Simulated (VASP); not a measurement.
# Si (a cell with a defect) in VASP: notebook

The runs below take Si (a cell with a defect) through single point, with PBE.

Everything below comes from runs of VASP 6.6.1. Logs are shortened: lines on timing, memory, paths and dates and some standing lists are left out, and cuts for length are marked.

### Step 1. The cell of the first run

The cell holds a defect, 17 atoms: a = 7.679 Å, b = 7.679 Å, c = 7.679 Å, α = 60.00°, β = 60.00°, γ = 60.00°.

### Step 2. Single point, PBE

File INCAR:

```
SYSTEM = Si
PREC     = Accurate       ! precision mode
ENCUT    = 520            ! plane-wave cutoff, eV
EDIFF    = 1E-6           ! SCF threshold, eV
ISMEAR   = 0              ! smearing method
SIGMA    = 0.02           ! smearing width, eV
LREAL    = Auto         
LASPH    = .TRUE.         ! aspherical terms in the spheres
NELM     = 80             ! most SCF steps
ALGO     = Normal         ! electronic algorithm
ISIF     = 2              ! what is computed and relaxed
LWAVE    = .FALSE.        ! write WAVECAR
LCHARG   = .TRUE.         ! write CHGCAR
GGA      = PE             ! functional
LELF     = .TRUE.         ! ELF
LVHAR    = .TRUE.       
NBANDS   = 48             ! bands
```

File KPOINTS:

```
regular mesh
0
G
  2 2 2
  0 0 0
```

File POSCAR:

```
Si
1.0
    0.0000000000      5.4300000000      5.4300000000
    5.4300000000      0.0000000000      5.4300000000
    5.4300000000      5.4300000000      0.0000000000
Si
17
Direct
    0.0015572744      0.0008314917     -0.0087957643
    0.1328023020      0.1324680479      0.1019746777
    0.0082436464      0.0078928177      0.4756714549
    0.1217647330      0.1213999079      0.6193170350
    0.0013701657      0.5060861878     -0.0087023941
    0.1151480663      0.6288744015      0.1266283610
   -0.0207653775      0.5074329650      0.5054303867
    0.1216934622      0.6372050645      0.6194654696
    0.5064622468      0.0008788214     -0.0088222836
    0.6295626151      0.1146815838      0.1262830571
    0.5078092081     -0.0206081031      0.5050808471
    0.6375728361      0.1214210866      0.6192779926
    0.4882152855      0.4877471455      0.0359012891
    0.6294662063      0.6289008287      0.1265634438
    0.5079602210      0.5074001842      0.5053637201
    0.6116213628      0.6118504604      0.6648517495
    0.3576220074      0.3579290055      0.4267520258
```

Potentials or basis: VASP PAW PBE potentials, release 64 (Si).

Launch:

```console
$ cat potpaw_PBE.64/Si/POTCAR > POTCAR
$ mpirun -np 1 vasp_std > vasp.out
```

OUTCAR:

```text
SYSTEM = Si
   PREC = Accurate
   ENCUT = 520
   EDIFF = 1E-6
   ISMEAR = 0
   LREAL = Auto
   LASPH = .TRUE.
   NELM = 80
   ISIF = 2
   GGA = PE

 ion  position               nearest neighbor table
   1  0.002  0.001  0.991-   4 2.33   6 2.33  10 2.33   2 2.34
   2  0.133  0.132  0.102-   3 2.34   5 2.34   1 2.34   9 2.34
   3  0.008  0.008  0.476-  12 2.33   4 2.33   8 2.33   2 2.34
   4  0.122  0.121  0.619-   3 2.33   1 2.33  11 2.42   7 2.42  17 2.59
   5  0.001  0.506  0.991-   8 2.33   6 2.33  14 2.33   2 2.34
   6  0.115  0.629  0.127-   5 2.33   1 2.33  13 2.35   7 2.38  17 2.95
   7  0.979  0.507  0.505-  16 2.32   6 2.38  17 2.39   4 2.42   8 2.42
   8  0.122  0.637  0.619-   3 2.33   5 2.33  15 2.42   7 2.42  17 2.58
   9  0.506  0.001  0.991-  12 2.33  14 2.33  10 2.33   2 2.34
  10  0.630  0.115  0.126-   1 2.33   9 2.33  13 2.35  11 2.38  17 2.96
  11  0.508  0.979  0.505-  16 2.32  10 2.38  17 2.39  12 2.42   4 2.42
  12  0.638  0.121  0.619-   3 2.33   9 2.33  11 2.42  15 2.42  17 2.59
  13  0.488  0.488  0.036-  16 2.33   6 2.35  14 2.35  10 2.35  17 2.45
  14  0.629  0.629  0.127-   5 2.33   9 2.33  13 2.35  15 2.38  17 2.96
  15  0.508  0.507  0.505-  16 2.32  14 2.38  17 2.39  12 2.42   8 2.42
  16  0.612  0.612  0.665-  11 2.32  15 2.32   7 2.32  13 2.33
  17  0.358  0.358  0.427-   7 2.39  15 2.39  11 2.39  13 2.45   8 2.58   4 2.59  12 2.59   6 2.95
                            14 2.96  10 2.96

  LATTYP: Found a face centered cubic cell.
 ALAT       =    10.8600000000

  Lattice vectors:

 A1 = (   0.0000000000,   5.4300000000,   5.4300000000)
 A2 = (   5.4300000000,   0.0000000000,   5.4300000000)
 A3 = (   5.4300000000,   5.4300000000,   0.0000000000)

Analysis of symmetry for initial positions (statically):
=====================================================================
 Subroutine PRICEL returns:
 Original cell was already a primitive cell.

 Routine SETGRP: Setting up the symmetry group for a
 face centered cubic supercell.

 Subroutine GETGRP returns: Found  1 space group operations
 (whereof  1 operations were pure point group operations)
 out of a pool of 48 trial point group operations.

The static configuration has the point symmetry C_1 .

Analysis of symmetry for dynamics (positions and initial velocities):
=====================================================================
 Subroutine PRICEL returns:
 Original cell was already a primitive cell.

 Routine SETGRP: Setting up the symmetry group for a
 face centered cubic supercell.

 Subroutine GETGRP returns: Found  1 space group operations
 (whereof  1 operations were pure point group operations)
 out of a pool of 48 trial point group operations.

The dynamic configuration has the point symmetry C_1 .

 Subroutine INISYM returns: Found  1 space group operations
 (whereof  1 operations are pure point group operations),
 and found     1 'primitive' translations

----------------------------------------------------------------------------------------

                                     Primitive cell

  volume of cell :     320.2060

  direct lattice vectors                    reciprocal lattice vectors
     0.000000000  5.430000000  5.430000000    -0.092081031  0.092081031  0.092081031
     5.430000000  0.000000000  5.430000000     0.092081031 -0.092081031  0.092081031
     5.430000000  5.430000000  0.000000000     0.092081031  0.092081031 -0.092081031

  length of vectors
     7.679179644  7.679179644  7.679179644     0.159489025  0.159489025  0.159489025

  position of ions in fractional coordinates (direct lattice)
     0.001557274  0.000831492  0.991204236
     0.132802302  0.132468048  0.101974678
     0.008243646  0.007892818  0.475671455
     0.121764733  0.121399908  0.619317035
     0.001370166  0.506086188  0.991297606
     0.115148066  0.628874401  0.126628361
[... 9 lines left out ...]
     0.611621363  0.611850460  0.664851750
     0.357622007  0.357929005  0.426752026

  ion indices of the primitive-cell ions
   primitive index   ion index
                 1           1
                 2           2
                 3           3
                 4           4
                 5           5
                 6           6
[... 9 lines left out ...]
                16          16
                17          17

----------------------------------------------------------------------------------------

 KPOINTS: regular mesh

Automatic generation of k-mesh.
 Grid dimensions read from file:
 generate k-points for:    2    2    2

 Generating k-lattice:

  Cartesian coordinates                     Fractional coordinates (reciprocal lattice)
    -0.046040516  0.046040516  0.046040516     0.500000000  0.000000000  0.000000000
     0.046040516 -0.046040516  0.046040516     0.000000000  0.500000000  0.000000000
     0.046040516  0.046040516 -0.046040516     0.000000000  0.000000000  0.500000000

  Length of vectors
     0.079744512  0.079744512  0.079744512

  Shift w.r.t. Gamma in fractional coordinates (k-lattice)
     0.000000000  0.000000000  0.000000000

 Subroutine IBZKPT returns following result:
 ===========================================

 Found      8 irreducible k-points:

 Following reciprocal coordinates:
            Coordinates               Weight
  0.000000  0.000000  0.000000      1.000000
  0.500000  0.000000  0.000000      1.000000
  0.000000  0.500000  0.000000      1.000000
  0.000000  0.000000  0.500000      1.000000
  0.500000  0.500000  0.500000      1.000000
  0.500000  0.500000  0.000000      1.000000
  0.000000  0.500000  0.500000      1.000000
  0.500000  0.000000  0.500000      1.000000
   k-points           NKPTS =      8   k-points in BZ     NKDIM =      8   number of bands    NBANDS=     48
   number of dos      NEDOS =    301   number of ions     NIONS =     17
   total plane-waves  NPLWV = 216000
   dimension x,y,z NGX =    60 NGY =   60 NGZ =   60
   dimension x,y,z NGXF=   120 NGYF=  120 NGZF=  120
   ions per type =              17
   NGX,Y,Z   is equivalent  to a cutoff of  12.99, 12.99, 12.99 a.u.
   NGXF,Y,Z  is equivalent  to a cutoff of  25.98, 25.98, 25.98 a.u.
 SYSTEM =  Si
   PREC   = accura    normal or accurate (medium, high low for compatibility)
   ISTART =      0    job   : 0-new  1-cont  2-samecut
   ICHARG =      2    charge: 1-file 2-atom 10-const
   ISPIN  =      1    spin polarized calculation?
   LNONCOLLINEAR =      F non collinear calculations
   LSORBIT =      F    spin-orbit coupling
   LASPH  =      T    aspherical Exc in radial PAW
   ENCUT  =  520.0 eV  38.22 Ry    6.18 a.u.  14.28 14.28 14.28*2*pi/ulx,y,z
   NELM   =     80;   NELMIN=  2; NELMDL= -5     # of ELM steps
   EDIFF  = 0.1E-05   stopping-criterion for ELM
   LREAL  =      T    real-space projection
   EDIFFG = 0.1E-04   stopping-criterion for IOM
   NSW    =      0    number of steps for IOM
   IBRION =     -1    ionic relax: 0-MD 1-quasi-New 2-CG
   NFREE  =      0    steps in history (QN), initial steepest desc. (CG)
   ISIF   =      2    stress and relaxation
   ISYM   =      2    0-nonsym 1-usesym 2-fastsym
   POTIM  = 0.5000    time-step for ionic-motion
   TEBEG  =    0.0;   TEEND  =   0.0 temperature during run
   PSTRESS=    0.0 pullay stress
   NELECT =      68.0000    total number of electrons
   NUPDOWN=      -1.0000    fix difference up-down
   EMIN   =  10.00;   EMAX   =-10.00  energy-range for DOS
   EFERMI =   0.00;   METHOD = LEGACY
   ISMEAR =     0;   SIGMA  =   0.02  broadening in eV -4-tet -1-fermi 0-gaus
   EFERMI_NEDOS =   21; number of points for ismear=-14 and -15
   IALGO  =     38    algorithm
   IMIX   =      4    mixing-type and parameters
     AMIX     =   0.40;   BMIX     =  1.00
     AMIX_MAG =   1.60;   BMIX_MAG =  1.00
  volume/ion in A,a.u.               =      18.84       127.11
  Fermi-wavevector in a.u.,A,eV,Ry     =   0.976715  1.845724 12.979587  0.953973
  Thomas-Fermi vector in A             =   2.107356
   LORBIT       =      0    0 simple, 1 ext, 2 COOP (PROOUT), +10 PAW based schemes
   GGA     = PE    functional components
   LHFCALC =     F    Hartree Fock is set to
   AEXX    =    0.0000 exact exchange contribution
   IVDW    =     0    specifies the selected vdW correction
   LEPSILON=     F    determine dielectric tensor
   LRPA    =     F    only Hartree local field effects (RPA)
 non-spin polarized calculation
 Gauss-broadening in eV      SIGMA  =   0.02
  energy-cutoff  :      520.00
  volume of cell :      320.21
 maximum number of plane-waves:      8646
 NGX is ok and might be reduce to    60

 number of electron      68.0000000 magnetization

 Free energy of the ion-electron system (eV)
  ---------------------------------------------------
  ext. energy  EPLUGINS =         0.00000000
  ---------------------------------------------------
  free energy    TOTEN  =       -87.87168035 eV

  energy without entropy =      -87.86782659  energy(sigma->0) =      -87.86975347

 E-fermi :   6.8924     XC(G=0):  -9.6823

 val. band max:        6.7622130525   @ k =   0.0000   0.0000   0.0000
 cond. band min:       6.8980496175   @ k =   0.5000   0.0000   0.5000
 fundamental gap:      0.1358365649
 Fermi energy:         6.8924452673

 k-point     1 :       0.0000    0.0000    0.0000
  band No.  band energies     occupation
      1      -6.2962      2.00000
      2      -3.8191      2.00000
      3      -3.6294      2.00000
      4      -3.6277      2.00000
      5      -3.5253      2.00000
      6      -2.7551      2.00000
[... 38 lines left out ...]
     45       8.2234      0.00000
     46       8.9264      0.00000

 k-point     2 :       0.5000    0.0000    0.0000
  band No.  band energies     occupation
      1      -5.8769      2.00000
      2      -4.9691      2.00000
      3      -3.5934      2.00000
      4      -3.4408      2.00000
      5      -3.3123      2.00000
      6      -2.9686      2.00000
[... 286 lines left out ...]
 k-point     8 :       0.5000    0.0000    0.5000
  band No.  band energies     occupation
      1      -5.7488      2.00000
      2      -4.7136      2.00000
      3      -4.0064      2.00000
      4      -3.8759      2.00000
      5      -3.8385      2.00000
      6      -3.6316      2.00000
[... 38 lines left out ...]
     45      10.1451      0.00000
     46      10.3241      0.00000
 [bands above 46 left out]

------------------------ aborting loop because EDIFF is reached ----------------------------------------

  FORCE on cell =-STRESS in cart. coord.  units (eV):
  Direction    XX          YY          ZZ          XY          YZ          ZX
  --------------------------------------------------------------------------------------
  -------------------------------------------------------------------------------------
  Total       10.0507089      9.9989916     10.0086827     -0.4894330      0.4890473      0.4895016
  in kB       50.2895549     50.0307832     50.0792732     -2.4489184      2.4469885      2.4492618
  external PRESSURE =      50.1332038 kB  Pullay stress =       0.0000000 kB

 VOLUME and BASIS-vectors are now :
 -----------------------------------------------------------------------------
  energy-cutoff  :      520.00
  volume of cell :      320.21
      direct lattice vectors                 reciprocal lattice vectors
     0.000000000  5.430000000  5.430000000    -0.092081031  0.092081031  0.092081031
     5.430000000  0.000000000  5.430000000     0.092081031 -0.092081031  0.092081031
     5.430000000  5.430000000  0.000000000     0.092081031  0.092081031 -0.092081031

 POSITION                                       TOTAL-FORCE (eV/Angst)
 -----------------------------------------------------------------------------------
      5.38675      5.39069      0.01297         0.027073      0.019157     -0.027585
      1.27302      1.27484      1.44042         0.042365      0.047926     -0.047017
      2.62575      2.62766      0.08762         0.044917      0.046459     -0.046162
      4.02209      4.02407      1.32038         0.025857      0.026557     -0.027439
      8.13079      5.39019      2.75549         0.022280      0.022756     -0.023805
      4.10238      1.31285      4.04004        -0.002185      0.031893      0.006611
[... 9 lines left out ...]
      6.93249      6.93125      6.64345        -0.067744     -0.067383      0.067577
      4.26082      4.25915      3.88544        -0.169763     -0.163956      0.165131
 -----------------------------------------------------------------------------------
    total drift:                               -0.007337     -0.005622      0.007328

  FREE ENERGIE OF THE ION-ELECTRON SYSTEM (eV)
  ---------------------------------------------------
  free  energy   TOTEN  =       -87.8716803454 eV

  energy  without entropy=      -87.8678265882  energy(sigma->0) =      -87.86975347
```

Wall time 3.6 min (1 thread of Intel Xeon Platinum 8175M at 2.50GHz (Skylake/Cascade Lake), shared host); peak memory 0.47 GiB.

What came out:

| Quantity | Value |
| --- | --- |
| Free energy | -87.8717 eV |
| Pressure | 5.0 GPa |
| Largest force | 0.288 eV/Å |
| Band gap on the k mesh | zero (bands 34 and 35 overlap by 0.14 eV) |

Forces on the atoms (eV/Å):
```
Si   0.027  0.019 -0.028
Si   0.042  0.048 -0.047
Si   0.045  0.046 -0.046
Si   0.026  0.027 -0.027
Si   0.022  0.023 -0.024
Si  -0.002  0.032  0.007
Si  -0.020  0.103  0.024
Si   0.024  0.023 -0.023
Si   0.026  0.029 -0.020
Si   0.036 -0.004  0.003
Si   0.098 -0.022  0.021
Si   0.027  0.028 -0.027
Si  -0.092 -0.088  0.089
Si  -0.002 -0.007 -0.032
Si  -0.020 -0.025 -0.103
Si  -0.068 -0.067  0.068
Si  -0.170 -0.164  0.165
```

Levels at points of the mesh, in eV from the Fermi level:
| k point | band 30 | band 31 | band 32 | band 33 | band 34 | band 35 | band 36 | band 37 | band 38 | band 39 |
| --- | --- | --- | --- | --- | --- | --- | --- | --- | --- | --- |
| (0.00, 0.00, 0.00) | -1.67 | -0.86 | -0.79 | -0.79 | -0.46 | -0.13 | -0.13 | 0.09 | 0.09 | 0.46 |
| (0.50, 0.00, 0.00) | -1.56 | -1.46 | -1.44 | -1.22 | -0.24 | 0.28 | 0.75 | 0.81 | 0.90 | 1.30 |
| (0.00, 0.50, 0.00) | -1.56 | -1.46 | -1.44 | -1.22 | -0.24 | 0.27 | 0.75 | 0.81 | 0.90 | 1.29 |
| (0.00, 0.00, 0.50) | -1.56 | -1.55 | -1.39 | -1.39 | -0.36 | 0.41 | 0.41 | 1.05 | 1.05 | 1.20 |
| (0.50, 0.50, 0.50) | -1.56 | -1.46 | -1.44 | -1.22 | -0.24 | 0.28 | 0.75 | 0.81 | 0.90 | 1.30 |
| (0.50, 0.50, 0.00) | -2.04 | -2.00 | -1.85 | -0.93 | 0.01 | 0.55 | 1.09 | 1.20 | 1.23 | 1.89 |
| (0.00, 0.50, 0.50) | -2.04 | -2.00 | -1.85 | -0.94 | 0.01 | 0.55 | 1.09 | 1.20 | 1.23 | 1.89 |
| (0.50, 0.00, 0.50) | -2.04 | -2.00 | -1.85 | -0.93 | 0.01 | 0.55 | 1.09 | 1.20 | 1.23 | 1.89 |

Caveat: the k points lie up to 0.50 Å⁻¹ apart.

### Step 3. Single point, PBE

File INCAR:

```
PREC     = Accurate       # precision mode
ENCUT    = 520            # plane-wave cutoff, eV
EDIFF    = 1E-7           # SCF threshold, eV
ISMEAR   = 0              # smearing method
SIGMA    = 0.02           # smearing width, eV
LREAL    = Auto         
LASPH    = T              # aspherical terms in the spheres
NELM     = 100            # most SCF steps
ALGO     = Normal         # electronic algorithm
ISIF     = 2              # what is computed and relaxed
LWAVE    = F              # write WAVECAR
LCHARG   = T              # write CHGCAR
GGA      = PE             # functional
LELF     = T              # ELF
LVHAR    = T            
NBANDS   = 48             # bands
```

File KPOINTS:

```
Automatic mesh
0
Gamma
  2 2 2
```

File POSCAR:

```
Si
1.0
    0.0000000000      5.4300000000      5.4300000000
    5.4300000000      0.0000000000      5.4300000000
    5.4300000000      5.4300000000      0.0000000000
Si
17
Direct
   -0.0030010129     -0.0027413444     -0.0054671271
    0.1400699816      0.1406173112      0.0790504604
    0.0155666667      0.0153329650      0.4534243094
    0.1170578269      0.1179344383      0.6168567219
   -0.0027333333      0.5117186004     -0.0064156538
    0.1148686924      0.6256335175      0.1336812155
   -0.0193507366      0.5067332413      0.5052892265
    0.1180957643      0.6477480663      0.6158377532
    0.5110011971     -0.0027691529     -0.0053647330
    0.6254790055      0.1145906077      0.1343202578
    0.5064354512     -0.0188376611      0.5058802026
    0.6480478821      0.1178209945      0.6169637201
    0.4883232044      0.4880534070      0.0351909761
    0.6256648250      0.6256151013      0.1337425414
    0.5071662983      0.5066574586      0.5053451197
    0.6127523941      0.6131275322      0.6611991713
    0.2764143646      0.2761578269      0.6709136280
```

Potentials or basis: VASP PAW PBE potentials, release 64 (Si).

Launch:

```console
$ cat potpaw_PBE.64/Si/POTCAR > POTCAR
$ mpirun -np 1 vasp_std > vasp.out
```

It took 4 min on 1 thread of Intel Xeon Platinum 8175M at 2.50GHz (Skylake/Cascade Lake), shared host; peak memory 0.47 GiB.

It converged, with:

```
Free energy            : -87.7660 eV
Pressure               : 4.9 GPa
Largest force          : 0.628 eV/Å
Band gap on the k mesh : zero (bands 34 and 35 overlap by 0.09 eV)
```

Forces on the atoms (eV/Å):
```
Si  -0.001 -0.003  0.007
Si   0.012  0.017 -0.016
Si  -0.023 -0.025  0.025
Si  -0.013 -0.005  0.045
Si  -0.010  0.000  0.000
Si  -0.030 -0.033  0.027
Si  -0.036  0.023  0.046
Si  -0.033 -0.011  0.012
Si  -0.002 -0.007  0.003
Si  -0.028 -0.031  0.031
Si   0.012 -0.040  0.039
Si  -0.012 -0.046  0.005
Si  -0.065 -0.069  0.068
Si  -0.030 -0.027  0.032
Si  -0.034 -0.047 -0.023
Si  -0.066 -0.062  0.062
Si   0.359  0.365 -0.364
```

Stress tensor (GPa, compression positive):
```
 4.88 -0.57  0.57
-0.57  4.83  0.55
 0.57  0.55  4.84
```

Levels at points of the mesh, in eV from the Fermi level:
| k point | band 31 | band 32 | band 33 | band 34 | band 35 | band 36 | band 37 | band 38 |
| --- | --- | --- | --- | --- | --- | --- | --- | --- |
| (0.00, 0.00, 0.00) | -0.96 | -0.73 | -0.73 | -0.46 | -0.09 | -0.08 | 0.15 | 0.15 |
| (0.50, 0.00, 0.00) | -1.44 | -1.41 | -1.13 | -0.16 | 0.18 | 0.80 | 0.88 | 0.93 |
| (0.00, 0.50, 0.00) | -1.43 | -1.41 | -1.13 | -0.16 | 0.18 | 0.79 | 0.88 | 0.94 |
| (0.00, 0.00, 0.50) | -1.51 | -1.34 | -1.34 | -0.27 | 0.41 | 0.42 | 1.14 | 1.14 |
| (0.50, 0.50, 0.50) | -1.44 | -1.41 | -1.13 | -0.16 | 0.18 | 0.80 | 0.88 | 0.93 |
| (0.50, 0.50, 0.00) | -1.95 | -1.79 | -0.85 | 0.01 | 0.51 | 1.21 | 1.31 | 1.32 |
| (0.00, 0.50, 0.50) | -1.95 | -1.79 | -0.85 | 0.01 | 0.51 | 1.21 | 1.31 | 1.32 |
| (0.50, 0.00, 0.50) | -1.95 | -1.79 | -0.85 | 0.01 | 0.51 | 1.21 | 1.31 | 1.32 |

Caveat: the k points lie up to 0.50 Å⁻¹ apart.

The gap in the log of VASP goes by the Fermi energy; the results here count the filled bands.